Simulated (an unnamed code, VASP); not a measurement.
## CsH3: VASP beside the unnamed code

Contents of INCAR:

```
SYSTEM = CsH3
PREC = Accurate
ENCUT = 600
EDIFF = 1E-7
ISMEAR = 0
SIGMA = 0.02
LREAL = .FALSE.
LASPH = .TRUE.
NELM = 60
ALGO = Normal
ISIF = 3
LWAVE = .FALSE.
LCHARG = .FALSE.
GGA = PE
IBRION = 2
NSW = 100
EDIFFG = -0.01
```

KPOINTS

```
Automatic mesh
0
G
  6 6 6
  0 0 0
```

POSCAR

```
CsH3
1.0
    6.6112242473      0.0000000000      0.0000000000
   -3.3056121236      5.7254881483      0.0000000000
    0.0000000000      0.0000000000      5.5623116743
Cs H
1 3
Direct
    0.3333333333      0.6666666667      0.0000000000
    0.0000000000      0.0000000000      0.5672149268
    0.0000000000      0.0000000000      0.4327850732
    0.3333333333      0.6666666667      0.5000000000
```

Input for the unnamed code:

```yaml
crystal:
  lattice:
    - [6.6112242473, 0.0, 0.0]
    - [-3.3056121236, 5.7254881483, 0.0]
    - [0.0, 0.0, 5.5623116743]
  atoms:
    - { symbol: Cs, position: [0.3333333333, 0.6666666667, 0.0] }
    - { symbol: H, position: [0.0, 0.0, 0.5672149268] }
    - { symbol: H, position: [0.0, 0.0, 0.4327850732] }
    - { symbol: H, position: [0.3333333333, 0.6666666667, 0.5] }
basis:
  ecutwfc: 420
kpoints:
  mp_grid: { grid: [6, 6, 6] }
hamiltonian:
  xc: pbe
scf:
  occupations: { method: gaussian, width: 0.02 }
output:
  forces: true
  stress: true
  eigenvalues: true
  write_density: true
  write_potential: true
  elf: true
  volumetric_format: npy
relax:
  adjacent_minimum: "off"
  f_tol: 0.01
  max_steps: 80
  cell: { stress_tol: 0.05 }
```

Alike in both runs: task relaxation of cell and atoms; functional PBE; k mesh 6 × 6 × 6; occupations gaussian, width 0.02 eV; no spin polarisation.

|  | VASP | unnamed code |
| --- | --- | --- |
| version | VASP 6.6.1 | unnamed code |
| potentials or method | VASP PAW PBE potentials, release 64 (Cs_sv, H) | scalar-relativistic, plane waves, PAW |
| plane-wave cutoff (eV) | 600 | 420 |
| valence electrons in the cell | 12 | 12 |

|  | VASP | unnamed code | unnamed code less VASP |
| --- | --- | --- | --- |
| gap on the k mesh at the Fermi level, each at its own relaxed structure (eV) | 1.34 | 1.51 | +0.167 |
| relaxed volume (Å³/atom) | 68.07 | 77.37 | +9.302 |
| relaxed length of the cell vector where the two differ most in proportion (Å) | 7.499 | 7.986 | +0.4864 |

One of these differences is far larger than is usual between the two programs; its cause wasn't traced. The unnamed code's warnings: xc potential rough in thin density.

Neither program's run includes spin-orbit coupling. Noted on VASP's run: the volume moved by over 15 %.

Run times:

- unnamed code: 69 s of wall time on 1 thread of an Arm Neoverse V2, started by `dft run input.yaml --threads 1 --pin off --max-ram 2048MiB --backend cpu --events-out ev --progress --plain --runs-dir out`.

Each run was timed once on a shared host, so it is rough. The unnamed code's time covers its whole relaxation, of 10 steps. The unnamed code was a development build. These times show the scale of the cost.
